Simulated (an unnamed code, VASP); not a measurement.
## ZrO2 in VASP and in the unnamed code

```
Zr O
1.0
     0.00000    2.45895    2.61105
     2.45895    0.00000    2.61105
     2.45895    2.45895    0.00000
Zr O
1 2
Direct
  0.00000 0.00000 0.00000
  0.25000 0.25000 0.25000
  0.75000 0.75000 0.75000
```

Change from the starting cell: strain -0.030 along x and y, +0.030 along z, atoms carried along.

Alike in both runs: task single point; functional r2SCAN; k mesh 8 × 8 × 8; occupations gaussian, width 0.05 eV; no spin polarisation.

|  | VASP | unnamed code |
| --- | --- | --- |
| version | VASP 6.6.1 | unnamed code |
| potentials or method | VASP PAW PBE potentials, release 64 (Zr_sv, O), cutoff 520 eV | scalar-relativistic, plane waves, PAW |
| valence electrons in the cell | 24 | 24 |

```csv
,VASP,unnamed code,unnamed code less VASP
gap on the k mesh at the Fermi level (eV),3.33,3.34,+0.017
least direct gap on the mesh (eV),3.87,3.89,+0.017
pressure (GPa),12.6,12.2,-0.43
"traceless stress, the component that is largest in VASP (GPa)",-19.64,-19.67,-0.024
```

VASP's potentials were made for PBE, not for r2SCAN.

Time and hardware:

|  | VASP | unnamed code |
| --- | --- | --- |
| wall time | not given | 9.7 s |
| run on | 1 core | 1 thread |
| processor | Intel Xeon Platinum 8259CL (Skylake/Cascade Lake) | AMD EPYC 7R43 (Zen 3) |
| launch command | `mpirun -np 1 vasp_std > vasp.out` | `dft run input.yaml --threads 1 --pin off --max-ram 2560MiB --backend cpu --events-out ev --progress --plain --runs-dir out` |

Each time is that of a single run on a shared host, so it is rough. A time includes anything else that the run computed. The unnamed code was a development build. These times show the scale of the cost.
